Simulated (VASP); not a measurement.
# SiC in VASP: single point with PBE+D4

Aim: the single point of SiC with PBE+D4.

Everything below comes from runs of VASP 6.6.1. Logs are shortened: lines on timing, memory, paths and dates and some standing lists are left out, and cuts for length are marked.

## (1) The cell of the first run

The cell holds a slab with vacuum, 8 atoms: a = 6.206 Å, b = 6.206 Å, c = 19.600 Å, α = 90.00°, β = 90.00°, γ = 120.00°.

## (2) Single point, PBE+D4

File INCAR:

```
PREC = Accurate
ENCUT = 520
EDIFF = 1E-6
ISMEAR = 0
SIGMA = 0.04
LREAL = False
LASPH = True
NELM = 120
ALGO = Normal
ISIF = 2
LWAVE = False
LCHARG = True
LDIPOL = True
IDIPOL = 3
DIPOL = 0.5 0.5 0.379
GGA = PE
IVDW = 13
LELF = True
LVHAR = True
LVACPOTAV = True
NBANDS = 26
GGA_COMPAT = False
NELMDL = -8
```

File KPOINTS:

```
regular mesh
0
Gamma
  6 6 1
```

File POSCAR:

```
SiC
1.0
    6.2057346749      0.0000000000      0.0000000000
   -3.1028673374      5.3743238776      0.0000000000
    0.0000000000      0.0000000000     19.6000000000
Si C
4 4
Direct
    0.1666666667      0.3333333333      0.3796230950
    0.1680590986      0.8338635770      0.3796066127
    0.6673053731      0.3332246825      0.3782877839
    0.6671984774      0.8324749889      0.3796045763
    0.3339983322      0.1676861205      0.3780728177
    0.3339776830      0.6665577751      0.3793649644
    0.8328400994      0.1654557933      0.3780706999
    0.8350794553      0.6665313897      0.3780533208
```

Potentials or basis: VASP PAW PBE potentials, release 64 (Si, C).

On the command line:

```bash
cat potpaw_PBE.64/Si/POTCAR potpaw_PBE.64/C/POTCAR > POTCAR
mpirun -np 1 vasp_std > vasp.out
```

OUTCAR:

```text
PREC = Accurate
   ENCUT = 520
   EDIFF = 1E-6
   ISMEAR = 0
   LREAL = False
   LASPH = True
   NELM = 120
   ISIF = 2
   GGA = PE
   IVDW = 13
   NELMDL = -8

 ion  position               nearest neighbor table
   1  0.167  0.333  0.380-   5 1.79   6 1.79   7 1.79   3 3.10   2 3.10   4 3.10   4 3.10   2 3.10
                             3 3.11
   2  0.168  0.834  0.380-   8 1.79   6 1.79   5 1.79   3 3.10   4 3.10   1 3.10   1 3.10   4 3.10
                             3 3.11
   3  0.667  0.333  0.378-   7 1.79   8 1.79   5 1.79   2 3.10   4 3.10   1 3.10   1 3.11   4 3.11
                             2 3.11
   4  0.667  0.832  0.380-   7 1.79   6 1.79   8 1.79   3 3.10   2 3.10   1 3.10   1 3.10   2 3.10
                             3 3.11
   5  0.334  0.168  0.378-   1 1.79   3 1.79   2 1.79
   6  0.334  0.667  0.379-   4 1.79   2 1.79   1 1.79
   7  0.833  0.165  0.378-   4 1.79   3 1.79   1 1.79
   8  0.835  0.667  0.378-   2 1.79   3 1.79   4 1.79

  LATTYP: Found a hexagonal cell.
 ALAT       =     6.2057346749
 C/A-ratio  =     3.1583689969

  Lattice vectors:

 A1 = (   6.2057346749,   0.0000000000,   0.0000000000)
 A2 = (  -3.1028673374,   5.3743238776,   0.0000000000)
 A3 = (   0.0000000000,   0.0000000000,  19.6000000000)

Analysis of symmetry for initial positions (statically):
=====================================================================
 Subroutine PRICEL returns:
 Original cell was already a primitive cell.

 Routine SETGRP: Setting up the symmetry group for a
 hexagonal supercell.

 Subroutine GETGRP returns: Found  1 space group operations
 (whereof  1 operations were pure point group operations)
 out of a pool of 24 trial point group operations.

The static configuration has the point symmetry C_1 .

Analysis of symmetry for dynamics (positions and initial velocities):
=====================================================================
 Subroutine PRICEL returns:
 Original cell was already a primitive cell.

 Routine SETGRP: Setting up the symmetry group for a
 hexagonal supercell.

 Subroutine GETGRP returns: Found  1 space group operations
 (whereof  1 operations were pure point group operations)
 out of a pool of 24 trial point group operations.

The dynamic configuration has the point symmetry C_1 .

 Subroutine INISYM returns: Found  1 space group operations
 (whereof  1 operations are pure point group operations),
 and found     1 'primitive' translations

----------------------------------------------------------------------------------------

                                     Primitive cell

  volume of cell :     653.6919

  direct lattice vectors                    reciprocal lattice vectors
     6.205734675  0.000000000  0.000000000     0.161141275  0.093034959  0.000000000
    -3.102867337  5.374323878  0.000000000     0.000000000  0.186069917  0.000000000
     0.000000000  0.000000000 19.600000000     0.000000000  0.000000000  0.051020408

  length of vectors
     6.205734675  6.205734675 19.600000000     0.186069917  0.186069917  0.051020408

  position of ions in fractional coordinates (direct lattice)
     0.166666667  0.333333333  0.379623095
     0.168059099  0.833863577  0.379606613
     0.667305373  0.333224683  0.378287784
     0.667198477  0.832474989  0.379604576
     0.333998332  0.167686121  0.378072818
     0.333977683  0.666557775  0.379364964
     0.832840099  0.165455793  0.378070700
     0.835079455  0.666531390  0.378053321

  ion indices of the primitive-cell ions
   primitive index   ion index
                 1           1
                 2           2
                 3           3
                 4           4
                 5           5
                 6           6
                 7           7
                 8           8

----------------------------------------------------------------------------------------

 KPOINTS: regular mesh

Automatic generation of k-mesh.
 Grid dimensions read from file:
 generate k-points for:    6    6    1

 Generating k-lattice:

  Cartesian coordinates                     Fractional coordinates (reciprocal lattice)
     0.026856879  0.015505826  0.000000000     0.166666667 -0.000000000  0.000000000
     0.000000000  0.031011653  0.000000000     0.000000000  0.166666667  0.000000000
     0.000000000  0.000000000  0.051020408     0.000000000  0.000000000  1.000000000

  Length of vectors
     0.031011653  0.031011653  0.051020408

  Shift w.r.t. Gamma in fractional coordinates (k-lattice)
     0.000000000  0.000000000  0.000000000

 Subroutine IBZKPT returns following result:
 ===========================================

 Found     20 irreducible k-points:

 Following reciprocal coordinates:
            Coordinates               Weight
  0.000000  0.000000  0.000000      1.000000
  0.166667  0.000000  0.000000      2.000000
  0.000000  0.166667  0.000000      2.000000
 -0.166667  0.166667  0.000000      2.000000
  0.333333  0.000000  0.000000      2.000000
  0.000000  0.333333  0.000000      2.000000
[... 12 lines left out ...]
  0.500000 -0.166667  0.000000      2.000000
  0.333333  0.333333  0.000000      2.000000
   k-points           NKPTS =     20   k-points in BZ     NKDIM =     20   number of bands    NBANDS=     26
   number of dos      NEDOS =    301   number of ions     NIONS =      8
   total plane-waves  NPLWV = 345600
   dimension x,y,z NGX =    48 NGY =   48 NGZ =  150
   dimension x,y,z NGXF=    96 NGYF=   96 NGZF=  300
   ions per type =               4   4
   NGX,Y,Z   is equivalent  to a cutoff of  12.86, 12.86, 12.72 a.u.
   NGXF,Y,Z  is equivalent  to a cutoff of  25.72, 25.72, 25.45 a.u.
 SYSTEM =  unknown system
   PREC   = accura    normal or accurate (medium, high low for compatibility)
   ISTART =      0    job   : 0-new  1-cont  2-samecut
   ICHARG =      2    charge: 1-file 2-atom 10-const
   ISPIN  =      1    spin polarized calculation?
   LNONCOLLINEAR =      F non collinear calculations
   LSORBIT =      F    spin-orbit coupling
   LASPH  =      T    aspherical Exc in radial PAW
   ENCUT  =  520.0 eV  38.22 Ry    6.18 a.u.  11.54 11.54 36.44*2*pi/ulx,y,z
   NELM   =    120;   NELMIN=  2; NELMDL= -8     # of ELM steps
   EDIFF  = 0.1E-05   stopping-criterion for ELM
   LREAL  =      F    real-space projection
   EDIFFG = 0.1E-04   stopping-criterion for IOM
   NSW    =      0    number of steps for IOM
   IBRION =     -1    ionic relax: 0-MD 1-quasi-New 2-CG
   NFREE  =      0    steps in history (QN), initial steepest desc. (CG)
   ISIF   =      2    stress and relaxation
   ISYM   =      2    0-nonsym 1-usesym 2-fastsym
   POTIM  = 0.5000    time-step for ionic-motion
   TEBEG  =    0.0;   TEEND  =   0.0 temperature during run
   PSTRESS=    0.0 pullay stress
   NELECT =      32.0000    total number of electrons
   NUPDOWN=      -1.0000    fix difference up-down
   EMIN   =  10.00;   EMAX   =-10.00  energy-range for DOS
   EFERMI =   0.00;   METHOD = LEGACY
   ISMEAR =     0;   SIGMA  =   0.04  broadening in eV -4-tet -1-fermi 0-gaus
   EFERMI_NEDOS =   21; number of points for ismear=-14 and -15
   IALGO  =     38    algorithm
   IMIX   =      4    mixing-type and parameters
     AMIX     =   0.40;   BMIX     =  1.00
     AMIX_MAG =   1.60;   BMIX_MAG =  1.00
  volume/ion in A,a.u.               =      81.71       551.42
  Fermi-wavevector in a.u.,A,eV,Ry     =   0.598872  1.131703  4.879693  0.358647
  Thomas-Fermi vector in A             =   1.650140
   LORBIT       =      0    0 simple, 1 ext, 2 COOP (PROOUT), +10 PAW based schemes
   GGA     = PE    functional components
   LHFCALC =     F    Hartree Fock is set to
   AEXX    =    0.0000 exact exchange contribution
   IVDW    =    13    specifies the selected vdW correction
   LEPSILON=     F    determine dielectric tensor
   LRPA    =     F    only Hartree local field effects (RPA)
 non-spin polarized calculation
 Gauss-broadening in eV      SIGMA  =   0.04
  energy-cutoff  :      520.00
  volume of cell :      653.69
 maximum number of plane-waves:     17632
 NGX is ok and might be reduce to    48
   NGX = 23   NGY = 23   NGZ = 73

 number of electron      32.0000001 magnetization

 dipolmoment           0.000000      0.000000     -0.016163 electrons x Angstroem

 Free energy of the ion-electron system (eV)
  ---------------------------------------------------
  ext. energy  EPLUGINS =         0.00000000
  ---------------------------------------------------
  free energy    TOTEN  =       -56.20684736 eV

  energy without entropy =      -56.20684736  energy(sigma->0) =      -56.20684736

 E-fermi :  -3.1313     XC(G=0):  -2.2198

 val. band max:       -3.3530944700   @ k =   0.3333   0.3333   0.0000
 cond. band min:      -0.8344669085   @ k =   0.0000   0.0000   0.0000
 fundamental gap:      2.5186275615
 Fermi energy:        -3.1313497022

 k-point     1 :       0.0000    0.0000    0.0000
  band No.  band energies     occupation
      1     -17.0108      2.00000
      2     -14.0869      2.00000
      3     -14.0786      2.00000
      4     -14.0786      2.00000
      5     -11.2205      2.00000
      6     -11.2205      2.00000
[... 18 lines left out ...]
     25       1.7211      0.00000
     26       2.4892      0.00000

 k-point     2 :       0.1667    0.0000    0.0000
  band No.  band energies     occupation
      1     -16.8972      2.00000
      2     -14.5136      2.00000
      3     -14.1472      2.00000
      4     -14.1388      2.00000
      5     -10.9922      2.00000
      6     -10.9824      2.00000
[... 18 lines left out ...]
     25       1.8727      0.00000
[... 492 lines left out ...]
     25       2.6203      0.00000
     26       2.9504      0.00000

 k-point    20 :       0.3333    0.3333    0.0000
  band No.  band energies     occupation
      1     -15.7005      2.00000
      2     -15.6949      2.00000
      3     -15.6923      2.00000
      4     -13.4941      2.00000
      5     -10.6168      2.00000
      6      -8.9860      2.00000
[... 18 lines left out ...]
     25       3.0741      0.00000
     26       3.0783      0.00000

------------------------ aborting loop because EDIFF is reached ----------------------------------------

  DFT-D4 for vdW energy calculation

  Edisp (eV):   -1.25987

  FORCE on cell =-STRESS in cart. coord.  units (eV):
  Direction    XX          YY          ZZ          XY          YZ          ZX
  --------------------------------------------------------------------------------------
  -------------------------------------------------------------------------------------
  Total       2.47071     2.47092    -0.03849    -0.00017    -0.00003     0.00001
  in kB       6.05562     6.05614    -0.09435    -0.00042    -0.00007     0.00002
  external pressure =        4.01 kB  Pullay stress =        0.00 kB

 VOLUME and BASIS-vectors are now :
 -----------------------------------------------------------------------------
  energy-cutoff  :      520.00
  volume of cell :      653.69
      direct lattice vectors                 reciprocal lattice vectors
     6.205734675  0.000000000  0.000000000     0.161141275  0.093034959  0.000000000
    -3.102867337  5.374323878  0.000000000     0.000000000  0.186069917  0.000000000
     0.000000000  0.000000000 19.600000000     0.000000000  0.000000000  0.051020408

 POSITION                                       TOTAL-FORCE (eV/Angst)
 -----------------------------------------------------------------------------------
      0.00000      1.79144      7.44061        -0.035937     -0.035963     -0.134369
     -1.54444      4.48145      7.44029        -0.013437      0.048584     -0.132705
      3.10717      1.79086      7.41444        -0.000145      0.000147      0.002240
      1.55740      4.47399      7.44025         0.049232     -0.012719     -0.132522
      1.55240      0.90120      7.41023         0.045316     -0.101948      0.106093
      0.00434      3.58230      7.43555        -0.000427     -0.000226      0.078528
      4.65500      0.88921      7.41019         0.066609      0.090146      0.106167
      3.11412      3.58216      7.40985        -0.111211      0.011979      0.106568
 -----------------------------------------------------------------------------------
    total drift:                               -0.000072      0.000004     -0.000095

  FREE ENERGIE OF THE ION-ELECTRON SYSTEM (eV)
  ---------------------------------------------------
  free  energy   TOTEN  =       -57.4667169098 eV

  energy  without entropy=      -57.4667169098  energy(sigma->0) =      -57.46671691

 vacuum level on the upper side and lower side of the slab         1.636         1.723
```

Run time: 15 min. Hardware: 1 thread of Oxide Virtual Turin-like, shared host; peak memory 0.81 GiB.

Results:

```
Free energy                : -57.4667 eV
Largest force              : 0.154 eV/Å
Band gap on the k mesh     : 2.52 eV
Dispersion energy per atom : -0.157 eV
```

Forces in eV/Å, atoms in the order of the input:
```
Si  -0.036 -0.036 -0.134
Si  -0.013  0.049 -0.133
Si   0.000  0.000  0.002
Si   0.049 -0.013 -0.133
C    0.045 -0.102  0.106
C    0.000  0.000  0.079
C    0.067  0.090  0.106
C   -0.111  0.012  0.107
```
